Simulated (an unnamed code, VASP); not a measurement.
## One calculation of Ir, two programs

```xyz
2
Lattice="12.2385 0.0000 0.0000 0.0000 2.2334 0.0000 0.0000 0.0000 7.1930" Properties=species:S:1:pos:R:3 pbc="T T T"
Ir    3.0596    0.0000    1.1796
Ir    9.1788    0.0000    6.0134
```

Alike in both runs: task single point; functional LDA; k mesh 3 × 13 × 4; occupations gaussian, width 0.05 eV; no spin polarisation.

|  | VASP | unnamed code |
| --- | --- | --- |
| version | VASP 6.6.1 | unnamed code |
| potentials or method | VASP PAW LDA potentials, release 64 (Ir), cutoff 520 eV | plane waves, PAW |
| valence electrons in the cell | 18 | 34 |

```tsv
	VASP	unnamed code	unnamed code less VASP
pressure (GPa)	-0.2	-0.3	-0.06
traceless stress, the component that is largest in VASP (GPa)	-0.40	-0.55	-0.148
```

LDA's correlation is that of Perdew and Zunger in VASP and of Perdew and Wang (1992) in the unnamed code. VASP's potentials hold 18 valence electrons a cell and the unnamed code's 34, so a difference there can come from the potentials and not from the codes.

Neither program's run includes spin-orbit coupling.
